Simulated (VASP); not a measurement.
# Ti8AgO16 (a cell with a defect) in VASP: single point with PBE

Aim: the single point of Ti8AgO16 (a cell with a defect) with PBE.

All numbers are computed with VASP 6.6.1; they aren't measurements. Logs are shortened: lines on timing, memory, paths and dates and some standing lists are left out, and cuts for length are marked.

### 1 The cell of the first run

The cell holds a defect, 25 atoms: a = 6.567 Å, b = 6.567 Å, c = 5.927 Å, α = 90.00°, β = 90.00°, γ = 90.00°.

### 2 Single point, PBE

INCAR

```
ALGO     = Normal         # electronic algorithm
EDIFF    = 1E-6           # SCF threshold, eV
ENCUT    = 520            # plane-wave cutoff, eV
GGA      = PE             # functional
GGA_COMPAT= F            
ISIF     = 2              # what is computed and relaxed
ISMEAR   = -1             # smearing method
LASPH    = T              # aspherical terms in the spheres
LCHARG   = F              # write CHGCAR
LREAL    = F              # projectors in reciprocal space
LWAVE    = F              # write WAVECAR
NBANDS   = 120            # bands
NELECT   = 202.0        
NELM     = 120            # most SCF steps
PREC     = Accurate       # precision mode
SIGMA    = 0.01           # smearing width, eV
```

KPOINTS

```
Automatic mesh
0
Gamma
  1 1 1
  0.25 0.25 0.25
```

POSCAR

```
Ti8AgO16
1.0
    4.6435389800      4.6435389800      0.0000000000
   -4.6435389800      4.6435389800      0.0000000000
    0.0000000000      0.0000000000      5.9273749100
Ti O Ag
8 16 1
Direct
   -0.0008117731      0.4877397411     -0.0128443031
    0.4946170388      0.0188157137     -0.0057484132
   -0.0326726018      0.0343211289      0.2476605618
    0.5333825151      0.4676091897      0.2486225390
    0.0056516162      0.4831100826      0.5024969814
    0.5014413597      0.0138572111      0.5098756272
   -0.0057033009     -0.0259057802      0.7475278799
    0.5062475000      0.5276413121      0.7486740872
    0.2008252766      0.4428381045      0.2507997254
    0.6837738444      0.0108592822      0.2479760471
   -0.0150455289      0.1927599841     -0.0115665031
    0.5238486229      0.6957287349     -0.0006471668
   -0.0228559511      0.8033595747     -0.0025940657
    0.5155301830      0.3091548291     -0.0128544256
    0.2992961847      0.0588758921      0.2451083358
    0.8165421926      0.4906713414      0.2483876965
    0.2014379558      0.5060685417      0.7494037525
    0.6856221114      0.0077888869      0.7487807111
   -0.0151481446      0.1925839330      0.5089828205
    0.5229457555      0.6982557945      0.4988839149
   -0.0232500471      0.8058042618      0.4966824344
    0.5152533467      0.3089654262      0.5078639441
    0.2990280702     -0.0045158445      0.7469311571
    0.8146489168      0.4938718098      0.7474187254
    0.2503200695      0.7508320733      0.2476274948
```

Potentials or basis: VASP PAW PBE potentials, release 64 (Ti_sv, O, Ag).

Command:

```console
cat potpaw_PBE.64/Ti_sv/POTCAR potpaw_PBE.64/O/POTCAR potpaw_PBE.64/Ag/POTCAR > POTCAR
mpirun -np 1 vasp_std > vasp.out
```

OUTCAR:

```text
EDIFF = 1E-6
   ENCUT = 520
   GGA = PE
   ISIF = 2
   ISMEAR = -1
   LASPH = T
   LREAL = F
   NELECT = 202.0
   NELM = 120
   PREC = Accurate

 ion  position               nearest neighbor table
   1  0.999  0.488  0.987-  24 1.87  11 1.94  17 1.94  16 1.96   9 2.07  13 2.08  25 2.84   5 2.87

   2  0.495  0.019  0.994-  14 1.91  18 1.92  10 1.95  23 1.96  15 1.98  12 2.13  25 2.82   6 2.87

   3  0.967  0.034  0.248-  11 1.86  10 1.87  19 1.87  21 2.11  13 2.12  15 2.19  25 2.63
   4  0.533  0.468  0.249-  22 1.86  16 1.87  14 1.87  12 2.11  20 2.12   9 2.19  25 2.63
   5  0.006  0.483  0.502-  19 1.91  24 1.92  16 1.95  17 1.95   9 1.98  21 2.13  25 2.82   1 2.87

   6  0.501  0.014  0.510-  18 1.86  23 1.94  22 1.94  10 1.96  15 2.08  20 2.08  25 2.85   2 2.87

   7  0.994  0.974  0.748-  21 1.86  13 1.86  23 2.01  19 2.02  11 2.03  18 2.04
   8  0.506  0.528  0.749-  12 1.85  20 1.86  17 2.01  14 2.02  22 2.03  24 2.04
   9  0.201  0.443  0.251-   5 1.98  25 2.05   1 2.07   4 2.19
  10  0.684  0.011  0.248-   3 1.87   2 1.95   6 1.96
  11  0.985  0.193  0.988-   3 1.86   1 1.94   7 2.03
  12  0.524  0.696  0.999-   8 1.85   4 2.11   2 2.13  25 2.35
  13  0.977  0.803  0.997-   7 1.86   1 2.08   3 2.12  25 2.35
  14  0.516  0.309  0.987-   4 1.87   2 1.91   8 2.02
  15  0.299  0.059  0.245-   2 1.98  25 2.05   6 2.08   3 2.19
  16  0.817  0.491  0.248-   4 1.87   5 1.95   1 1.96
  17  0.201  0.506  0.749-   1 1.94   5 1.95   8 2.01
  18  0.686  0.008  0.749-   6 1.86   2 1.92   7 2.04
  19  0.985  0.193  0.509-   3 1.87   5 1.91   7 2.02
  20  0.523  0.698  0.499-   8 1.86   6 2.08   4 2.12  25 2.35
  21  0.977  0.806  0.497-   7 1.86   3 2.11   5 2.13  25 2.35
  22  0.515  0.309  0.508-   4 1.86   6 1.94   8 2.03
  23  0.299  0.995  0.747-   6 1.94   2 1.96   7 2.01
  24  0.815  0.494  0.747-   1 1.87   5 1.92   8 2.04
  25  0.250  0.751  0.248-  15 2.05   9 2.05  12 2.35  13 2.35  21 2.35  20 2.35   4 2.63   3 2.63
                             2 2.82   5 2.82   1 2.84   6 2.85

  LATTYP: Found a simple tetragonal cell.
 ALAT       =     6.5669558029
 C/A-ratio  =     0.9026061828

  Lattice vectors:

 A1 = (   4.6435389800,   4.6435389800,   0.0000000000)
 A2 = (  -4.6435389800,   4.6435389800,   0.0000000000)
 A3 = (   0.0000000000,   0.0000000000,   5.9273749100)

Analysis of symmetry for initial positions (statically):
=====================================================================
 Subroutine PRICEL returns:
 Original cell was already a primitive cell.

 Routine SETGRP: Setting up the symmetry group for a
 simple tetragonal supercell.

 Subroutine GETGRP returns: Found  1 space group operations
 (whereof  1 operations were pure point group operations)
 out of a pool of 16 trial point group operations.

The static configuration has the point symmetry C_1 .

Analysis of symmetry for dynamics (positions and initial velocities):
=====================================================================
 Subroutine PRICEL returns:
 Original cell was already a primitive cell.

 Routine SETGRP: Setting up the symmetry group for a
 simple tetragonal supercell.

 Subroutine GETGRP returns: Found  1 space group operations
 (whereof  1 operations were pure point group operations)
 out of a pool of 16 trial point group operations.

The dynamic configuration has the point symmetry C_1 .

 Subroutine INISYM returns: Found  1 space group operations
 (whereof  1 operations are pure point group operations),
 and found     1 'primitive' translations

----------------------------------------------------------------------------------------

                                     Primitive cell

  volume of cell :     255.6175

  direct lattice vectors                    reciprocal lattice vectors
     4.643538980  4.643538980  0.000000000     0.107676495  0.107676495  0.000000000
    -4.643538980  4.643538980  0.000000000    -0.107676495  0.107676495  0.000000000
     0.000000000  0.000000000  5.927374910     0.000000000  0.000000000  0.168708748

  length of vectors
     6.566955803  6.566955803  5.927374910     0.152277559  0.152277559  0.168708748

  position of ions in fractional coordinates (direct lattice)
     0.999188227  0.487739741  0.987155697
     0.494617039  0.018815714  0.994251587
     0.967327398  0.034321129  0.247660562
     0.533382515  0.467609190  0.248622539
     0.005651616  0.483110083  0.502496981
     0.501441360  0.013857211  0.509875627
[... 17 lines left out ...]
     0.814648917  0.493871810  0.747418725
     0.250320069  0.750832073  0.247627495

  ion indices of the primitive-cell ions
   primitive index   ion index
                 1           1
                 2           2
                 3           3
                 4           4
                 5           5
                 6           6
[... 17 lines left out ...]
                24          24
                25          25

----------------------------------------------------------------------------------------

 KPOINTS: Automatic mesh

Automatic generation of k-mesh.
 Grid dimensions read from file:
 generate k-points for:    1    1    1

 Generating k-lattice:

  Cartesian coordinates                     Fractional coordinates (reciprocal lattice)
     0.107676495  0.107676495  0.000000000     1.000000000  0.000000000  0.000000000
    -0.107676495  0.107676495  0.000000000     0.000000000  1.000000000  0.000000000
     0.000000000  0.000000000  0.168708748     0.000000000  0.000000000  1.000000000

  Length of vectors
     0.152277559  0.152277559  0.168708748

  Shift w.r.t. Gamma in fractional coordinates (k-lattice)
     0.250000000  0.250000000  0.250000000

 Subroutine IBZKPT returns following result:
 ===========================================

 Found      4 irreducible k-points:

 Following reciprocal coordinates:
            Coordinates               Weight
  0.250000  0.250000  0.250000      2.000000
 -0.250000  0.250000  0.250000      2.000000
 -0.250000 -0.250000  0.250000      2.000000
  0.250000 -0.250000  0.250000      2.000000
   k-points           NKPTS =      4   k-points in BZ     NKDIM =      4   number of bands    NBANDS=    120
   number of dos      NEDOS =    301   number of ions     NIONS =     25
   total plane-waves  NPLWV = 120000
   dimension x,y,z NGX =    50 NGY =   50 NGZ =   48
   dimension x,y,z NGXF=   100 NGYF=  100 NGZF=   96
   ions per type =               8  16   1
   NGX,Y,Z   is equivalent  to a cutoff of  12.66, 12.66, 13.46 a.u.
   NGXF,Y,Z  is equivalent  to a cutoff of  25.32, 25.32, 26.93 a.u.
 SYSTEM =  unknown system
   PREC   = accura    normal or accurate (medium, high low for compatibility)
   ISTART =      0    job   : 0-new  1-cont  2-samecut
   ICHARG =      2    charge: 1-file 2-atom 10-const
   ISPIN  =      1    spin polarized calculation?
   LNONCOLLINEAR =      F non collinear calculations
   LSORBIT =      F    spin-orbit coupling
   LASPH  =      T    aspherical Exc in radial PAW
   ENCUT  =  520.0 eV  38.22 Ry    6.18 a.u.  12.21 12.21 11.02*2*pi/ulx,y,z
   NELM   =    120;   NELMIN=  2; NELMDL= -5     # of ELM steps
   EDIFF  = 0.1E-05   stopping-criterion for ELM
   LREAL  =      F    real-space projection
   EDIFFG = 0.1E-04   stopping-criterion for IOM
   NSW    =      0    number of steps for IOM
   IBRION =     -1    ionic relax: 0-MD 1-quasi-New 2-CG
   NFREE  =      0    steps in history (QN), initial steepest desc. (CG)
   ISIF   =      2    stress and relaxation
   ISYM   =      2    0-nonsym 1-usesym 2-fastsym
   POTIM  = 0.5000    time-step for ionic-motion
   TEBEG  =    0.0;   TEEND  =   0.0 temperature during run
   PSTRESS=    0.0 pullay stress
   NELECT =     202.0000    total number of electrons
   NUPDOWN=      -1.0000    fix difference up-down
   EMIN   =  10.00;   EMAX   =-10.00  energy-range for DOS
   EFERMI =   0.00;   METHOD = LEGACY
   ISMEAR =    -1;   SIGMA  =   0.01  broadening in eV -4-tet -1-fermi 0-gaus
   EFERMI_NEDOS =   21; number of points for ismear=-14 and -15
   IALGO  =     38    algorithm
   IMIX   =      4    mixing-type and parameters
     AMIX     =   0.40;   BMIX     =  1.00
     AMIX_MAG =   1.60;   BMIX_MAG =  1.00
  volume/ion in A,a.u.               =      10.22        69.00
  Fermi-wavevector in a.u.,A,eV,Ry     =   1.513544  2.860184 31.168442  2.290816
  Thomas-Fermi vector in A             =   2.623321
   LORBIT       =      0    0 simple, 1 ext, 2 COOP (PROOUT), +10 PAW based schemes
   GGA     = PE    functional components
   LHFCALC =     F    Hartree Fock is set to
   AEXX    =    0.0000 exact exchange contribution
   IVDW    =     0    specifies the selected vdW correction
   LEPSILON=     F    determine dielectric tensor
   LRPA    =     F    only Hartree local field effects (RPA)
 non-spin polarized calculation
  energy-cutoff  :      520.00
  volume of cell :      255.62
 maximum number of plane-waves:      6869
 NGX is ok and might be reduce to    50

 number of electron     202.0000005 magnetization

 Free energy of the ion-electron system (eV)
  ---------------------------------------------------
  ext. energy  EPLUGINS =         0.00000000
  ---------------------------------------------------
  free energy    TOTEN  =      -219.92521778 eV

  energy without entropy =     -219.92521778  energy(sigma->0) =     -219.92521778

 E-fermi :   6.6282     XC(G=0): -11.6670

 val. band max:        6.3517546223   @ k =  -0.2500  -0.2500   0.2500
 cond. band min:       7.5773591017   @ k =  -0.2500   0.2500   0.2500
 fundamental gap:      1.2256044794
 Fermi energy:         6.6281993116

 k-point     1 :       0.2500    0.2500    0.2500
  band No.  band energies     occupation
      1     -51.4394      2.00000
      2     -51.4362      2.00000
      3     -51.4072      2.00000
      4     -51.4033      2.00000
      5     -51.3542      2.00000
      6     -51.3527      2.00000
[... 105 lines left out ...]
    112       8.3579      0.00000
    113       8.4488      0.00000

 k-point     2 :      -0.2500    0.2500    0.2500
  band No.  band energies     occupation
      1     -51.4394      2.00000
      2     -51.4362      2.00000
      3     -51.4072      2.00000
      4     -51.4033      2.00000
      5     -51.3543      2.00000
      6     -51.3526      2.00000
[... 105 lines left out ...]
    112       8.4566      0.00000
    113       8.4854      0.00000

 k-point     3 :      -0.2500   -0.2500    0.2500
  band No.  band energies     occupation
      1     -51.4394      2.00000
      2     -51.4362      2.00000
      3     -51.4072      2.00000
      4     -51.4033      2.00000
      5     -51.3542      2.00000
      6     -51.3526      2.00000
[... 105 lines left out ...]
    112       8.3510      0.00000
    113       8.4622      0.00000

 k-point     4 :       0.2500   -0.2500    0.2500
  band No.  band energies     occupation
      1     -51.4394      2.00000
      2     -51.4362      2.00000
      3     -51.4072      2.00000
      4     -51.4033      2.00000
      5     -51.3543      2.00000
      6     -51.3526      2.00000
[... 105 lines left out ...]
    112       8.4689      0.00000
    113       8.4750      0.00000
 [bands above 113 left out]

------------------------ aborting loop because EDIFF is reached ----------------------------------------

  FORCE on cell =-STRESS in cart. coord.  units (eV):
  Direction    XX          YY          ZZ          XY          YZ          ZX
  --------------------------------------------------------------------------------------
  -------------------------------------------------------------------------------------
  Total       10.0038769      8.3382161      6.0629292     -0.2895525     -0.1642904      0.2209036
  in kB       62.7030022     52.2628570     38.0016533     -1.8148775     -1.0297506      1.3845950
  external PRESSURE =      50.9891708 kB  Pullay stress =       0.0000000 kB

 VOLUME and BASIS-vectors are now :
 -----------------------------------------------------------------------------
  energy-cutoff  :      520.00
  volume of cell :      255.62
      direct lattice vectors                 reciprocal lattice vectors
     4.643538980  4.643538980  0.000000000     0.107676495  0.107676495  0.000000000
    -4.643538980  4.643538980  0.000000000    -0.107676495  0.107676495  0.000000000
     0.000000000  0.000000000  5.927374910     0.000000000  0.000000000  0.168708748

 POSITION                                       TOTAL-FORCE (eV/Angst)
 -----------------------------------------------------------------------------------
      2.37493      6.90461      5.85124         0.120611     -0.007024      0.045669
      2.20940      2.38414      5.89330         0.019570     -0.077578      0.006082
      4.33245      4.65119      1.46798         0.029988     -0.016384     -0.026969
      0.30542      4.64814      1.47368        -0.028340     -0.023579      0.029025
     -2.21710      2.26958      2.97849        -0.016258      0.093965      0.027630
      2.26412      2.39281      3.02222        -0.126978      0.018342     -0.102600
[... 17 lines left out ...]
      1.48954      6.07617      4.43023        -0.109821     -0.042978     -0.026333
     -2.32415      4.64889      1.46778        -0.000715     -0.003816      0.005475
 -----------------------------------------------------------------------------------
    total drift:                               -0.000302     -0.000502     -0.003040

  FREE ENERGIE OF THE ION-ELECTRON SYSTEM (eV)
  ---------------------------------------------------
  free  energy   TOTEN  =      -219.9252177779 eV

  energy  without entropy=     -219.9252177779  energy(sigma->0) =     -219.92521778
```

Wall time 5.4 min (1 thread of Intel Xeon 8481C, shared host); peak memory 0.38 GiB.

Results:

```yaml
Free_energy: -219.9252 eV
Largest_force: 0.164 eV/Å
```

Forces in eV/Å, atoms in the order of the input:
```
Ti   0.121 -0.007  0.046
Ti   0.020 -0.078  0.006
Ti   0.030 -0.016 -0.027
Ti  -0.028 -0.024  0.029
Ti  -0.016  0.094  0.028
Ti  -0.127  0.018 -0.103
Ti  -0.066  0.041  0.009
Ti   0.081 -0.064 -0.011
O   -0.003  0.004 -0.055
O    0.003 -0.005 -0.016
O   -0.005  0.002 -0.136
O   -0.100  0.083  0.026
O   -0.048  0.001  0.059
O    0.003 -0.011 -0.014
O    0.000 -0.004  0.060
O   -0.003  0.014  0.019
O    0.005  0.024 -0.059
O    0.132  0.065  0.033
O    0.002  0.008  0.036
O    0.038  0.014 -0.084
O    0.088 -0.067 -0.001
O    0.008 -0.007  0.113
O   -0.024 -0.041  0.062
O   -0.110 -0.043 -0.026
Ag  -0.001 -0.004  0.005
```

Caveat: the cell carries a net charge on a neutralising background, which shifts energy and pressure; the cell is charged against a uniform background, so pressure and absolute levels hang on convention.
